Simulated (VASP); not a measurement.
Crystal: Cr.

```xyz
1
Lattice="0.0000 1.8167 1.8167 1.8167 0.0000 1.8167 1.8167 1.8167 0.0000" Properties=species:S:1:pos:R:3 pbc="T T T"
Cr    0.0000    0.0000    0.0000
```

This isn't the form of Cr at room conditions, which is bcc.

| Property | Result |
| --- | --- |
| Program | VASP 6.6.1 |
| Task | relaxation of cell and atoms |
| Functional | BLYP |
| Potentials or basis | VASP PAW PBE potentials, release 64 (Cr_pv) |
| Cutoff | 500 eV |
| k mesh | 15 × 15 × 15 |
| Occupations | fermi-dirac, width 0.1 eV |
| Spin | no spin polarisation |

At the start: pressure 5.2 GPa; volume 11.99 Å³/atom.

How do energy, volume and symmetry change on relaxing?

Over 3 steps the energy falls by 4.4 meV/atom and the volume is 12.27 Å³/atom (+2.3 %); space group Fm-3m (No. 225, to 0.1 Å) before and after.

The path:
| step | energy change (eV) | largest force (eV/Å) | pressure (GPa) | volume (Å³) |
| --- | --- | --- | --- | --- |
| 1 | 0.0000 | 0.0000 | 5.20 | 11.99 |
| 2 | 0.0043 | 0.0000 | -6.68 | 12.68 |
| 3 | -0.0044 | 0.0000 | -0.07 | 12.27 |

Final structure:
```
CELL_PARAMETERS angstrom
0.00000 1.83080 1.83080
1.83080 0.00000 1.83080
1.83080 1.83080 0.00000
ATOMIC_POSITIONS crystal
Cr 0.00000 0.00000 0.00000
```

Caveat: the PAW data sets were made with another functional, which shifts forces and pressure a little; the run has no spin polarisation.

Run time: the BLYP cell relaxation behind this took 98 s of wall time on one MPI rank of Intel Xeon 8259CL. Launch command: `mpirun -np 1 vasp_std > vasp.out`. The host was shared with other jobs.
